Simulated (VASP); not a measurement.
# Al3SiNi (Pm-3m) in VASP: a series of runs

The runs below take Al3SiNi through relaxation of cell and atoms, with PBE.

All numbers are computed with VASP 6.6.1; they aren't measurements. Logs are shortened: lines on timing, memory, paths and dates and some standing lists are left out, and cuts for length are marked.

### Step 1. The cell of the first run

It takes space group Pm-3m (No. 221, cubic). Conventional cell: a = 4.014 Å, b = 4.014 Å, c = 4.014 Å, α = 90.00°, β = 90.00°, γ = 90.00°. Al (site symmetry 4/mmm) has 2 Si at 2.01 Å within 2.7 Å. Within 2.7 Å of Si (site symmetry m-3m) lie 6 Al at 2.01 Å. Ni (site symmetry m-3m) has 12 Al at 2.84 Å and 8 Si at 3.48 Å within 3.7 Å.

The cell was generated, and may not be a known phase.

### Step 2. Relaxation of cell and atoms, PBE, collinear spin, ferromagnetic start

INCAR

```
SYSTEM = Al3SiNi
PREC     = Accurate       ! precision mode
ENCUT    = 600            ! plane-wave cutoff, eV
EDIFF    = 1E-6           ! SCF threshold, eV
ISMEAR   = 0              ! smearing method
SIGMA    = 0.1            ! smearing width, eV
LREAL    = .False.        ! projectors in reciprocal space
LASPH    = .True.         ! aspherical terms in the spheres
NELM     = 150            ! most SCF steps
ALGO     = Fast           ! electronic algorithm
ISIF     = 3              ! what is computed and relaxed
LWAVE    = .False.        ! write WAVECAR
LCHARG   = .False.        ! write CHGCAR
ISPIN    = 2              ! spin polarisation
MAGMOM   = 0 0 0 0 2      ! initial moments
LORBIT   = 11             ! projections on sites
LMAXMIX  = 4              ! l up to which the mixer works
GGA      = PE             ! functional
IBRION   = 2              ! ionic algorithm
NSW      = 90             ! ionic steps
EDIFFG   = -0.04          ! ionic threshold
```

KPOINTS

```
regular mesh
0
Gamma
  4 4 4
  0 0 0
```

POSCAR

```
Al3SiNi
1.0
    4.0141390900      0.0000000000      0.0000000000
    0.0000000000      4.0141390900      0.0000000000
    0.0000000000      0.0000000000      4.0141390900
Al Si Ni
3 1 1
Direct
    0.0000000000      0.5000000000      0.5000000000
    0.5000000000      0.5000000000      0.0000000000
    0.5000000000      0.0000000000      0.5000000000
    0.5000000000      0.5000000000      0.5000000000
    0.0000000000      0.0000000000      0.0000000000
```

Potentials or basis: VASP PAW PBE potentials, release 64 (Al, Si, Ni).

The run is started by

```console
$ cat potpaw_PBE.64/Al/POTCAR potpaw_PBE.64/Si/POTCAR potpaw_PBE.64/Ni/POTCAR > POTCAR
$ mpirun -np 1 vasp_std > vasp.out
```

OUTCAR:

```text
SYSTEM = Al3SiNi
   PREC = Accurate
   ENCUT = 600
   EDIFF = 1E-6
   ISMEAR = 0
   LREAL = .False.
   LASPH = .True.
   NELM = 150
   ISIF = 3
   ISPIN = 2
   LORBIT = 11
   GGA = PE
   IBRION = 2
   NSW = 90
   EDIFFG = -0.04

 ion  position               nearest neighbor table
   1  0.000  0.500  0.500-   4 2.01   4 2.01   2 2.84   5 2.84   2 2.84   5 2.84   3 2.84   5 2.84
                             5 2.84   2 2.84   3 2.84   3 2.84   2 2.84   3 2.84
   2  0.500  0.500  0.000-   4 2.01   4 2.01   1 2.84   5 2.84   1 2.84   3 2.84   3 2.84   3 2.84
                             5 2.84   3 2.84   1 2.84   5 2.84   1 2.84   5 2.84
   3  0.500  0.000  0.500-   4 2.01   4 2.01   1 2.84   5 2.84   2 2.84   5 2.84   1 2.84   2 2.84
                             2 2.84   2 2.84   1 2.84   5 2.84   5 2.84   1 2.84
   4  0.500  0.500  0.500-   1 2.01   2 2.01   3 2.01   2 2.01   3 2.01   1 2.01
   5  0.000  0.000  0.000-   1 2.84   2 2.84   3 2.84   1 2.84   3 2.84   1 2.84   2 2.84   1 2.84
                             2 2.84   3 2.84   3 2.84   2 2.84

  LATTYP: Found a simple cubic cell.
 ALAT       =     4.0141390900

  Lattice vectors:

 A1 = (   4.0141390900,   0.0000000000,   0.0000000000)
 A2 = (   0.0000000000,   4.0141390900,   0.0000000000)
 A3 = (   0.0000000000,   0.0000000000,   4.0141390900)

Analysis of symmetry for initial positions (statically):
=====================================================================
 Subroutine PRICEL returns:
 Original cell was already a primitive cell.

 Routine SETGRP: Setting up the symmetry group for a
 simple cubic supercell.

 Subroutine GETGRP returns: Found 48 space group operations
 (whereof 48 operations were pure point group operations)
 out of a pool of 48 trial point group operations.

The static configuration has the point symmetry O_h .

Analysis of symmetry for dynamics (positions and initial velocities):
=====================================================================
 Subroutine PRICEL returns:
 Original cell was already a primitive cell.

 Routine SETGRP: Setting up the symmetry group for a
 simple cubic supercell.

 Subroutine GETGRP returns: Found 48 space group operations
 (whereof 48 operations were pure point group operations)
 out of a pool of 48 trial point group operations.

The dynamic configuration has the point symmetry O_h .

Analysis of structural, dynamic, and magnetic symmetry:
=====================================================================
 Subroutine PRICEL returns:
 Original cell was already a primitive cell.

 Routine SETGRP: Setting up the symmetry group for a
 simple cubic supercell.

 Subroutine GETGRP returns: Found 48 space group operations
 (whereof 48 operations were pure point group operations)
 out of a pool of 48 trial point group operations.

The overall configuration has the point symmetry O_h .

 Subroutine INISYM returns: Found 48 space group operations
 (whereof 48 operations are pure point group operations),
 and found     1 'primitive' translations

----------------------------------------------------------------------------------------

                                     Primitive cell

  volume of cell :      64.6811

  direct lattice vectors                    reciprocal lattice vectors
     4.014139090  0.000000000  0.000000000     0.249119420  0.000000000  0.000000000
     0.000000000  4.014139090  0.000000000     0.000000000  0.249119420  0.000000000
     0.000000000  0.000000000  4.014139090     0.000000000  0.000000000  0.249119420

  length of vectors
     4.014139090  4.014139090  4.014139090     0.249119420  0.249119420  0.249119420

  position of ions in fractional coordinates (direct lattice)
     0.000000000  0.500000000  0.500000000
     0.500000000  0.500000000  0.000000000
     0.500000000  0.000000000  0.500000000
     0.500000000  0.500000000  0.500000000
     0.000000000  0.000000000  0.000000000

  ion indices of the primitive-cell ions
   primitive index   ion index
                 1           1
                 2           2
                 3           3
                 4           4
                 5           5

----------------------------------------------------------------------------------------

 KPOINTS: regular mesh

Automatic generation of k-mesh.
 Grid dimensions read from file:
 generate k-points for:    4    4    4

 Generating k-lattice:

  Cartesian coordinates                     Fractional coordinates (reciprocal lattice)
     0.062279855  0.000000000  0.000000000     0.250000000  0.000000000  0.000000000
     0.000000000  0.062279855  0.000000000     0.000000000  0.250000000  0.000000000
     0.000000000  0.000000000  0.062279855     0.000000000  0.000000000  0.250000000

  Length of vectors
     0.062279855  0.062279855  0.062279855

  Shift w.r.t. Gamma in fractional coordinates (k-lattice)
     0.000000000  0.000000000  0.000000000

 Subroutine IBZKPT returns following result:
 ===========================================

 Found     10 irreducible k-points:

 Following reciprocal coordinates:
            Coordinates               Weight
  0.000000  0.000000  0.000000      1.000000
  0.250000  0.000000  0.000000      6.000000
  0.500000  0.000000  0.000000      3.000000
  0.250000  0.250000  0.000000     12.000000
  0.500000  0.250000  0.000000     12.000000
  0.500000  0.500000  0.000000      3.000000
  0.250000  0.250000  0.250000      8.000000
  0.500000  0.250000  0.250000     12.000000
  0.500000  0.500000  0.250000      6.000000
  0.500000  0.500000  0.500000      1.000000
   k-points           NKPTS =     10   k-points in BZ     NKDIM =     10   number of bands    NBANDS=     16
   number of dos      NEDOS =    301   number of ions     NIONS =      5
   total plane-waves  NPLWV =  32768
   dimension x,y,z NGX =    32 NGY =   32 NGZ =   32
   dimension x,y,z NGXF=    64 NGYF=   64 NGZF=   64
   ions per type =               3   1   1
   NGX,Y,Z   is equivalent  to a cutoff of  13.25, 13.25, 13.25 a.u.
   NGXF,Y,Z  is equivalent  to a cutoff of  26.51, 26.51, 26.51 a.u.
 SYSTEM =  Al3SiNi
   PREC   = accura    normal or accurate (medium, high low for compatibility)
   ISTART =      0    job   : 0-new  1-cont  2-samecut
   ICHARG =      2    charge: 1-file 2-atom 10-const
   ISPIN  =      2    spin polarized calculation?
   LNONCOLLINEAR =      F non collinear calculations
   LSORBIT =      F    spin-orbit coupling
   LASPH  =      T    aspherical Exc in radial PAW
   ENCUT  =  600.0 eV  44.10 Ry    6.64 a.u.   8.02  8.02  8.02*2*pi/ulx,y,z
   NELM   =    150;   NELMIN=  2; NELMDL= -5     # of ELM steps
   EDIFF  = 0.1E-05   stopping-criterion for ELM
   LREAL  =      F    real-space projection
   EDIFFG = -.4E-01   stopping-criterion for IOM
   NSW    =     90    number of steps for IOM
   IBRION =      2    ionic relax: 0-MD 1-quasi-New 2-CG
   NFREE  =      1    steps in history (QN), initial steepest desc. (CG)
   ISIF   =      3    stress and relaxation
   ISYM   =      2    0-nonsym 1-usesym 2-fastsym
   POTIM  = 0.5000    time-step for ionic-motion
   TEBEG  =    0.0;   TEEND  =   0.0 temperature during run
   PSTRESS=    0.0 pullay stress
   NELECT =      23.0000    total number of electrons
   NUPDOWN=      -1.0000    fix difference up-down
   EMIN   =  10.00;   EMAX   =-10.00  energy-range for DOS
   EFERMI =   0.00;   METHOD = LEGACY
   ISMEAR =     0;   SIGMA  =   0.10  broadening in eV -4-tet -1-fermi 0-gaus
   EFERMI_NEDOS =   21; number of points for ismear=-14 and -15
   IALGO  =     68    algorithm
   IMIX   =      4    mixing-type and parameters
     AMIX     =   0.40;   BMIX     =  1.00
     AMIX_MAG =   1.60;   BMIX_MAG =  1.00
  volume/ion in A,a.u.               =      12.94        87.30
  Fermi-wavevector in a.u.,A,eV,Ry     =   1.159823  2.191748 18.302411  1.345189
  Thomas-Fermi vector in A             =   2.296412
   LORBIT       =     11    0 simple, 1 ext, 2 COOP (PROOUT), +10 PAW based schemes
   GGA     = PE    functional components
   LHFCALC =     F    Hartree Fock is set to
   AEXX    =    0.0000 exact exchange contribution
   IVDW    =     0    specifies the selected vdW correction
   LEPSILON=     F    determine dielectric tensor
   LRPA    =     F    only Hartree local field effects (RPA)
 conjugate gradient relaxation of ions
 spin polarized calculation
 RMM-DIIS sequential band-by-band and
 Gauss-broadening in eV      SIGMA  =   0.10
  energy-cutoff  :      600.00
  volume of cell :       64.68
 maximum number of plane-waves:      2176
   NGX = 17   NGY = 17   NGZ = 17

--------------------------------------- Ionic step        1  -------------------------------------------

 number of electron      22.9999995 magnetization       0.3963929

 Free energy of the ion-electron system (eV)
  ---------------------------------------------------
  ext. energy  EPLUGINS =         0.00000000
  ---------------------------------------------------
  free energy    TOTEN  =       -12.32739322 eV

  energy without entropy =      -12.31534067  energy(sigma->0) =      -12.32136695

 E-fermi :  10.3326     XC(G=0): -11.2742

 val. band max:       10.3218852338   @ k =   0.0000   0.0000   0.0000
 cond. band min:      10.3781455904   @ k =   0.5000   0.2500   0.0000
 fundamental gap:      0.0562603566
 Fermi energy:        10.3325984571
[... 464 lines left out ...]
 number of electron      23.0000000 magnetization      -0.0924505

 number of electron      23.0000001 magnetization       0.2297777

------------------------ aborting loop EDIFF was not reached (unconverged)  ----------------------------

  FORCE on cell =-STRESS in cart. coord.  units (eV):
  Direction    XX          YY          ZZ          XY          YZ          ZX
  --------------------------------------------------------------------------------------
  -------------------------------------------------------------------------------------
  Total       14.8839404     14.8839404     14.8839404     -0.0000000      0.0000000      0.0000000
  in kB      235.6373929    235.6373929    235.6373929     -0.0000000      0.0000000      0.0000000
  external PRESSURE =     235.6373929 kB  Pullay stress =       0.0000000 kB
[... 403 lines left out ...]
      3      -1.7125      1.00000
      4      -1.7125      1.00000
      5       1.9441      1.00000
      6       1.9441      1.00000
[... 8 lines left out ...]
     15       8.1357      0.00000
     16      12.1617      0.00000

[... ionic steps 4 to 9 ...]

--------------------------------------- Ionic step       10  -------------------------------------------

 number of electron      23.0000015 magnetization      -0.1070476

------------------------ aborting loop because EDIFF is reached ----------------------------------------
[... 73 lines left out ...]
--------------------------------------- Ionic step       12  -------------------------------------------

 number of electron      23.0000010 magnetization      -0.0013112

 Free energy of the ion-electron system (eV)
  ---------------------------------------------------
  ext. energy  EPLUGINS =         0.00000000
  ---------------------------------------------------
  free energy    TOTEN  =       -17.66492530 eV

  energy without entropy =      -17.64047954  energy(sigma->0) =      -17.65270242

 E-fermi :   5.5793     XC(G=0):  -9.5286

 val. band max:        5.5552725985   @ k =   0.5000   0.0000   0.0000
 cond. band min:       5.6499186028   @ k =   0.2500   0.0000   0.0000
 fundamental gap:      0.0946460042
 Fermi energy:         5.5793096518
[... 415 lines left out ...]
  FREE ENERGIE OF THE ION-ELECTRON SYSTEM (eV)
  ---------------------------------------------------
  free  energy   TOTEN  =       -17.6649253050 eV

  energy  without entropy=      -17.6404795360  energy(sigma->0) =      -17.65270242

 reached required accuracy - stopping structural energy minimisation

 total charge

# of ion       s       p       d       tot
------------------------------------------
    1        0.458   0.299   0.000   0.757
    2        0.458   0.299   0.000   0.757
    3        0.458   0.299   0.000   0.757
    4        0.807   1.042   0.000   1.850
    5        0.352   0.120   8.390   8.862
--------------------------------------------------
tot          2.535   2.059   8.390  12.984

 magnetization (x)

# of ion       s       p       d       tot
------------------------------------------
    1       -0.000  -0.000   0.000  -0.000
    2       -0.000  -0.000   0.000  -0.000
    3       -0.000  -0.000   0.000  -0.000
    4        0.000   0.000   0.000   0.000
    5       -0.000  -0.000  -0.001  -0.001
--------------------------------------------------
tot          0.000  -0.000  -0.001  -0.001
```

Run time: 16 min. Hardware: 1 thread of Intel Xeon Platinum 8488C (Sapphire Rapids), shared host; peak memory 0.23 GiB.

What came out:

* Free energy: -17.6649 eV
* Relaxed volume: 19.99 Å³/atom
* Relaxed cell: a = 4.641 Å, b = 4.641 Å, c = 4.641 Å, α = 90.00°, β = 90.00°, γ = 90.00°
* Space group after relaxing (to 0.1 Å): Pm-3m (No. 221)
* Pressure after relaxing: -0.1 GPa
* Net moment: 0.00 μB per cell
* Valence electrons inside the program's atomic spheres: Al 0.76; Si 1.85; Ni 8.86

Final structure:
```
Al Si Ni
1.0
     4.64055    0.00000    0.00000
     0.00000    4.64055    0.00000
     0.00000    0.00000    4.64055
Al Si Ni
3 1 1
Direct
  0.00000 0.50000 0.50000
  0.50000 0.50000 0.00000
  0.50000 0.00000 0.50000
  0.50000 0.50000 0.50000
  0.00000 0.00000 0.00000
```

Caveat: the k points lie up to 0.34 Å⁻¹ apart in the final cell; the volume moved by over 15 % at a fixed basis, so the end points are rough; the moments typed at the start vanished in this run.

(Part 1 of 2 ends here.)
